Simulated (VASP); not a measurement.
The system is B3N.

```
CELL_PARAMETERS angstrom
0.00000 3.21673 3.21673
3.21673 0.00000 3.21673
3.21673 3.21673 0.00000
ATOMIC_POSITIONS crystal
B 0.00000 0.00000 0.00000
B 0.25000 0.25000 0.25000
B 0.62500 0.62500 0.62500
B 0.62500 0.62500 0.12500
B 0.62500 0.12500 0.62500
B 0.12500 0.62500 0.62500
N 0.75000 0.75000 0.75000
N 0.50000 0.50000 0.50000
```

The cell was generated, and may not be a known phase.

* Program: VASP 6.6.1
* Task: relaxation of cell and atoms
* Functional: PBE
* Potentials or basis: VASP PAW PBE potentials, release 64 (B, N)
* Cutoff: 600 eV
* k mesh: 4 × 4 × 4
* Occupations: gaussian, width 0.2 eV
* Spin: no spin polarisation

At the start: pressure 21.4 GPa; volume 8.32 Å³/atom.

How do energy, volume and symmetry change on relaxing?

Over 3 steps the energy falls by 57.0 meV/atom and the volume is 9.25 Å³/atom (+11.1 %); space group Fd-3m (No. 227, to 0.1 Å) before and after.

The path:
| step | energy change (eV) | largest force (eV/Å) | pressure (GPa) | volume (Å³) |
| --- | --- | --- | --- | --- |
| 1 | 0.0000 | 0.0000 | 21.42 | 66.57 |
| 2 | -0.3592 | 0.0000 | -7.67 | 77.87 |
| 3 | -0.4557 | 0.0000 | 0.04 | 73.98 |

Final structure:
```
B N
1.0
     0.00000    3.33194    3.33194
     3.33194    0.00000    3.33194
     3.33194    3.33194    0.00000
B N
6 2
Cartesian
  0.0000 0.0000 0.0000
  1.6660 1.6660 1.6660
  4.1649 4.1649 4.1649
  2.4990 2.4990 4.1649
  2.4990 4.1649 2.4990
  4.1649 2.4990 2.4990
  4.9979 4.9979 4.9979
  3.3319 3.3319 3.3319
```

Caveat: the k points lie up to 0.41 Å⁻¹ apart in the final cell, too coarse for converged energies and pressures of a metal.

The PBE cell relaxation behind this (8 atoms in its input) needed 42 s of wall time on one MPI rank of Intel Xeon 8481C. The command was `mpirun -np 1 vasp_std > vasp.out`. The host was shared with other jobs, which can slow a run.
